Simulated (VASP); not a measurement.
# BeZn2S2O (P4/mmm) in VASP: single point with PBE

Aim: the single point of BeZn2S2O with PBE.

Everything below comes from runs of VASP 6.6.1. Logs are shortened: lines on timing, memory, paths and dates and some standing lists are left out, and cuts for length are marked.

**1. The cell of the first run**

Symmetry: P4/mmm, No. 123, tetragonal system. The conventional cell has a = 4.345 Å, b = 4.345 Å, c = 7.760 Å, α = 90.00°, β = 90.00°, γ = 90.00°. Within 2.4 Å of Be (site symmetry 4/mmm) lie 2 S at 1.82 Å and 4 Zn at 2.17 Å. Within 2.9 Å of Zn (site symmetry mmm) lie 2 O at 2.17 Å and 2 Be at 2.17 Å and 4 S at 2.83 Å. Zn (site symmetry mmm) has 2 Be at 2.17 Å and 2 O at 2.17 Å and 4 S at 2.83 Å within 2.9 Å. S (site symmetry 4mm) has 1 Be at 1.82 Å within 2.4 Å. Within 2.9 Å of O (site symmetry 4/mmm) lie 4 Zn at 2.17 Å.

**2. Single point, PBE**

INCAR reads:

```
ALGO = Normal ; EDIFF = 1E-6
ENCUT = 600 ; GGA = PE
GGA_COMPAT = False ; ISIF = 2
ISMEAR = 0 ; LASPH = True
LCHARG = False ; LREAL = False
LWAVE = False ; NBANDS = 56
NELM = 120 ; PREC = Accurate
SIGMA = 0.1
```

KPOINTS reads:

```
k-points
0
Gamma
  4 2 2
```

POSCAR reads:

```
BeZn2S2O
1.0
    0.0000000000      4.3449798604      0.0000000000
    0.0000000000      0.0000000000      7.7604783306
    8.6899597208      0.0000000000      0.0000000000
Be Zn S O
2 4 4 2
Direct
    0.0000000000      0.0000000000      0.5000000000
    0.0000000000      0.0000000000      1.0000000000
    0.5000000000      0.0000000000      0.0000000000
    0.5000000000      0.0000000000      0.5000000000
    0.0000000000      0.0000000000      0.2500000000
    0.0000000000      0.0000000000      0.7500000000
    1.0000000000      0.7655276210      0.0000000000
    1.0000000000      0.7655276210      0.5000000000
    1.0000000000      0.2344723790      0.0000000000
    1.0000000000      0.2344723790      0.5000000000
    0.5000000000      0.0000000000      0.2500000000
    0.5000000000      0.0000000000      0.7500000000
```

Potentials or basis: VASP PAW PBE potentials, release 64 (Be, Zn, S, O).

Run with:

```bash
cat potpaw_PBE.64/Be/POTCAR potpaw_PBE.64/Zn/POTCAR potpaw_PBE.64/S/POTCAR potpaw_PBE.64/O/POTCAR > POTCAR
mpirun -np 1 vasp_std > vasp.out
```

OUTCAR:

```text
EDIFF = 1E-6
   ENCUT = 600
   GGA = PE
   ISIF = 2
   ISMEAR = 0
   LASPH = True
   LREAL = False
   NELM = 120
   PREC = Accurate

 ion  position               nearest neighbor table
   1  0.000  0.000  0.500-   8 1.82  10 1.82   6 2.17   4 2.17   5 2.17   4 2.17
   2  0.000  0.000  0.000-   7 1.82   9 1.82   6 2.17   3 2.17   5 2.17   3 2.17
   3  0.500  0.000  0.000-   2 2.17  11 2.17  12 2.17   2 2.17   9 2.83   7 2.83   7 2.83   9 2.83

   4  0.500  0.000  0.500-   1 2.17  11 2.17  12 2.17   1 2.17  10 2.83   8 2.83   8 2.83  10 2.83

   5  0.000  0.000  0.250-   1 2.17   2 2.17  11 2.17  11 2.17   9 2.83  10 2.83   7 2.83   8 2.83

   6  0.000  0.000  0.750-   1 2.17   2 2.17  12 2.17  12 2.17   9 2.83  10 2.83   7 2.83   8 2.83

   7  0.000  0.766  0.000-   2 1.82   3 2.83   5 2.83   6 2.83   3 2.83
   8  0.000  0.766  0.500-   1 1.82   4 2.83   5 2.83   6 2.83   4 2.83
   9  0.000  0.234  0.000-   2 1.82   3 2.83   5 2.83   6 2.83   3 2.83
  10  0.000  0.234  0.500-   1 1.82   4 2.83   5 2.83   6 2.83   4 2.83
  11  0.500  0.000  0.250-   3 2.17   4 2.17   5 2.17   5 2.17
  12  0.500  0.000  0.750-   3 2.17   4 2.17   6 2.17   6 2.17

  LATTYP: Found a simple orthorhombic cell.
 ALAT       =     4.3449798604
 B/A-ratio  =     1.7860792409
 C/A-ratio  =     2.0000000000

  Lattice vectors:

 A1 = (   0.0000000000,   4.3449798604,   0.0000000000)
 A2 = (   0.0000000000,   0.0000000000,   7.7604783306)
 A3 = (   8.6899597208,   0.0000000000,   0.0000000000)

Analysis of symmetry for initial positions (statically):
=====================================================================
 Subroutine PRICEL returns following result:

  LATTYP: Found a simple tetragonal cell.
 ALAT       =     4.3449798604
 C/A-ratio  =     1.7860792409

  Lattice vectors:

 A1 = (   0.0000000000,  -4.3449798604,   0.0000000000)
 A2 = (   4.3449798604,   0.0000000000,   0.0000000000)
 A3 = (   0.0000000000,   0.0000000000,   7.7604783306)

   2 primitive cells build up your supercell.

 Routine SETGRP: Setting up the symmetry group for a
 simple orthorhombic supercell.

 Subroutine GETGRP returns: Found  8 space group operations
 (whereof  8 operations were pure point group operations)
 out of a pool of  8 trial point group operations.

The static configuration has the point symmetry D_2h.

Analysis of symmetry for dynamics (positions and initial velocities):
=====================================================================
 Subroutine PRICEL returns following result:

  LATTYP: Found a simple tetragonal cell.
 ALAT       =     4.3449798604
 C/A-ratio  =     1.7860792409

  Lattice vectors:

 A1 = (   0.0000000000,  -4.3449798604,   0.0000000000)
 A2 = (   4.3449798604,   0.0000000000,   0.0000000000)
 A3 = (   0.0000000000,   0.0000000000,   7.7604783306)

   2 primitive cells build up your supercell.

 Routine SETGRP: Setting up the symmetry group for a
 simple orthorhombic supercell.

 Subroutine GETGRP returns: Found  8 space group operations
 (whereof  8 operations were pure point group operations)
 out of a pool of  8 trial point group operations.

The dynamic configuration has the point symmetry D_2h.

 Subroutine INISYM returns: Found  8 space group operations
 (whereof  8 operations are pure point group operations),
 and found     2 'primitive' translations

----------------------------------------------------------------------------------------

                                     Primitive cell

  volume of cell :     146.5089

  direct lattice vectors                    reciprocal lattice vectors
     0.000000000 -4.344979860  0.000000000     0.000000000 -0.230150664  0.000000000
     4.344979860  0.000000000  0.000000000     0.230150664  0.000000000  0.000000000
     0.000000000  0.000000000  7.760478331     0.000000000  0.000000000  0.128858037

  length of vectors
     4.344979860  4.344979860  7.760478331     0.230150664  0.230150664  0.128858037

  position of ions in fractional coordinates (direct lattice)
     0.000000000  1.000000000  0.000000000
     0.500000000  1.000000000  0.000000000
     0.000000000  0.500000000  0.000000000
     0.000000000  1.000000000  0.765527621
     0.000000000  1.000000000  0.234472379
     0.500000000  0.500000000  0.000000000

  ion indices of the primitive-cell ions
   primitive index   ion index
                 1           1
                 2           4
                 3           5
                 4           8
                 5          10
                 6          11

----------------------------------------------------------------------------------------

 KPOINTS: k-points

Automatic generation of k-mesh.
 Grid dimensions read from file:
 generate k-points for:    4    2    2

 Generating k-lattice:

  Cartesian coordinates                     Fractional coordinates (reciprocal lattice)
     0.000000000  0.057537666  0.000000000     0.250000000  0.000000000  0.000000000
     0.000000000  0.000000000  0.064429018     0.000000000  0.500000000  0.000000000
     0.057537666  0.000000000  0.000000000     0.000000000  0.000000000  0.500000000

  Length of vectors
     0.057537666  0.064429018  0.057537666

  Shift w.r.t. Gamma in fractional coordinates (k-lattice)
     0.000000000  0.000000000  0.000000000

 Subroutine IBZKPT returns following result:
 ===========================================

 Found     12 irreducible k-points:

 Following reciprocal coordinates:
            Coordinates               Weight
  0.000000  0.000000  0.000000      1.000000
  0.250000  0.000000  0.000000      2.000000
  0.500000  0.000000  0.000000      1.000000
  0.000000  0.500000  0.000000      1.000000
  0.250000  0.500000  0.000000      2.000000
  0.500000  0.500000  0.000000      1.000000
  0.000000  0.000000  0.500000      1.000000
  0.250000  0.000000  0.500000      2.000000
  0.500000  0.000000  0.500000      1.000000
  0.000000  0.500000  0.500000      1.000000
  0.250000  0.500000  0.500000      2.000000
  0.500000  0.500000  0.500000      1.000000
   k-points           NKPTS =     12   k-points in BZ     NKDIM =     12   number of bands    NBANDS=     56
   number of dos      NEDOS =    301   number of ions     NIONS =     12
   total plane-waves  NPLWV = 161280
   dimension x,y,z NGX =    36 NGY =   64 NGZ =   70
   dimension x,y,z NGXF=    72 NGYF=  128 NGZF=  140
   ions per type =               2   4   4   2
   NGX,Y,Z   is equivalent  to a cutoff of  13.77, 13.71, 13.39 a.u.
   NGXF,Y,Z  is equivalent  to a cutoff of  27.55, 27.42, 26.78 a.u.
 SYSTEM =  unknown system
   PREC   = accura    normal or accurate (medium, high low for compatibility)
   ISTART =      0    job   : 0-new  1-cont  2-samecut
   ICHARG =      2    charge: 1-file 2-atom 10-const
   ISPIN  =      1    spin polarized calculation?
   LNONCOLLINEAR =      F non collinear calculations
   LSORBIT =      F    spin-orbit coupling
   LASPH  =      T    aspherical Exc in radial PAW
   ENCUT  =  600.0 eV  44.10 Ry    6.64 a.u.   8.68 15.50 17.36*2*pi/ulx,y,z
   NELM   =    120;   NELMIN=  2; NELMDL= -5     # of ELM steps
   EDIFF  = 0.1E-05   stopping-criterion for ELM
   LREAL  =      F    real-space projection
   EDIFFG = 0.1E-04   stopping-criterion for IOM
   NSW    =      0    number of steps for IOM
   IBRION =     -1    ionic relax: 0-MD 1-quasi-New 2-CG
   NFREE  =      0    steps in history (QN), initial steepest desc. (CG)
   ISIF   =      2    stress and relaxation
   ISYM   =      2    0-nonsym 1-usesym 2-fastsym
   POTIM  = 0.5000    time-step for ionic-motion
   TEBEG  =    0.0;   TEEND  =   0.0 temperature during run
   PSTRESS=    0.0 pullay stress
   NELECT =      88.0000    total number of electrons
   NUPDOWN=      -1.0000    fix difference up-down
   EMIN   =  10.00;   EMAX   =-10.00  energy-range for DOS
   EFERMI =   0.00;   METHOD = LEGACY
   ISMEAR =     0;   SIGMA  =   0.10  broadening in eV -4-tet -1-fermi 0-gaus
   EFERMI_NEDOS =   21; number of points for ismear=-14 and -15
   IALGO  =     38    algorithm
   IMIX   =      4    mixing-type and parameters
     AMIX     =   0.40;   BMIX     =  1.00
     AMIX_MAG =   1.60;   BMIX_MAG =  1.00
  volume/ion in A,a.u.               =      24.42       164.78
  Fermi-wavevector in a.u.,A,eV,Ry     =   1.096321  2.071746 16.353109  1.201920
  Thomas-Fermi vector in A             =   2.232661
   LORBIT       =      0    0 simple, 1 ext, 2 COOP (PROOUT), +10 PAW based schemes
   GGA     = PE    functional components
   LHFCALC =     F    Hartree Fock is set to
   AEXX    =    0.0000 exact exchange contribution
   IVDW    =     0    specifies the selected vdW correction
   LEPSILON=     F    determine dielectric tensor
   LRPA    =     F    only Hartree local field effects (RPA)
 non-spin polarized calculation
 Gauss-broadening in eV      SIGMA  =   0.10
  energy-cutoff  :      600.00
  volume of cell :      293.02
 maximum number of plane-waves:      9812
 NGX is ok and might be reduce to    36

 number of electron      87.9999974 magnetization

 Free energy of the ion-electron system (eV)
  ---------------------------------------------------
  ext. energy  EPLUGINS =         0.00000000
  ---------------------------------------------------
  free energy    TOTEN  =       -41.10190541 eV

  energy without entropy =      -41.10190541  energy(sigma->0) =      -41.10190541

 E-fermi :  -0.6302     XC(G=0):  -7.3594

 val. band max:       -1.1234708308   @ k =   0.0000   0.0000   0.0000
 cond. band min:       0.3906398899   @ k =   0.0000   0.0000   0.0000
 fundamental gap:      1.5141107206
 Fermi energy:        -0.6301760792

 k-point     1 :       0.0000    0.0000    0.0000
  band No.  band energies     occupation
      1     -17.3466      2.00000
      2     -17.2077      2.00000
      3     -13.0610      2.00000
      4     -12.9745      2.00000
      5     -12.6587      2.00000
      6     -12.6221      2.00000
[... 697 lines left out ...]
     55       5.9369      0.00000
     56       5.9459      0.00000

------------------------ aborting loop because EDIFF is reached ----------------------------------------

  FORCE on cell =-STRESS in cart. coord.  units (eV):
  Direction    XX          YY          ZZ          XY          YZ          ZX
  --------------------------------------------------------------------------------------
  -------------------------------------------------------------------------------------
  Total        0.2416363      0.2378938     -0.1985829      0.0000000      0.0000000      0.0000000
  in kB        1.3212308      1.3007677     -1.0858212      0.0000000      0.0000000      0.0000000
  external PRESSURE =       0.5120591 kB  Pullay stress =       0.0000000 kB

 VOLUME and BASIS-vectors are now :
 -----------------------------------------------------------------------------
  energy-cutoff  :      600.00
  volume of cell :      293.02
      direct lattice vectors                 reciprocal lattice vectors
     0.000000000  4.344979860  0.000000000     0.000000000  0.230150664  0.000000000
     0.000000000  0.000000000  7.760478331     0.000000000  0.000000000  0.128858037
     8.689959721  0.000000000  0.000000000     0.115075332  0.000000000  0.000000000

 POSITION                                       TOTAL-FORCE (eV/Angst)
 -----------------------------------------------------------------------------------
      4.34498      0.00000      0.00000         0.000000      0.000000      0.000000
      0.00000      0.00000      0.00000         0.000000      0.000000      0.000000
      0.00000      2.17249      0.00000         0.000000     -0.000000      0.000000
      4.34498      2.17249      0.00000         0.000000     -0.000000      0.000000
      2.17249      0.00000      0.00000         0.000000      0.000000      0.000000
      6.51747      0.00000      0.00000         0.000000      0.000000      0.000000
      0.00000      0.00000      5.94086        -0.000000      0.000000      0.026482
      4.34498      0.00000      5.94086        -0.000000      0.000000      0.026482
      0.00000      0.00000      1.81962        -0.000000      0.000000     -0.026482
      4.34498      0.00000      1.81962        -0.000000      0.000000     -0.026482
      2.17249      2.17249      0.00000         0.000000     -0.000000      0.000000
      6.51747      2.17249      0.00000         0.000000     -0.000000      0.000000
 -----------------------------------------------------------------------------------
    total drift:                               -0.000000      0.000000      0.000000

  FREE ENERGIE OF THE ION-ELECTRON SYSTEM (eV)
  ---------------------------------------------------
  free  energy   TOTEN  =       -41.1019054109 eV

  energy  without entropy=      -41.1019054109  energy(sigma->0) =      -41.10190541
```

Run time: 4.8 min. Hardware: 1 thread of Oxide Virtual Turin-like, shared host; peak memory 0.48 GiB.

What came out:

- Free energy: -41.1019 eV
- Pressure: 0.1 GPa
- Largest force: 0.026 eV/Å
- Band gap on the k mesh: 1.51 eV

Forces in eV/Å, atoms in the order of the input:
```
Be   0.000  0.000  0.000
Be   0.000  0.000  0.000
Zn   0.000  0.000  0.000
Zn   0.000  0.000  0.000
Zn   0.000  0.000  0.000
Zn   0.000  0.000  0.000
S    0.000  0.000  0.026
S    0.000  0.000  0.026
S    0.000  0.000 -0.026
S    0.000  0.000 -0.026
O    0.000  0.000  0.000
O    0.000  0.000  0.000
```

A k mesh can miss the band edges.
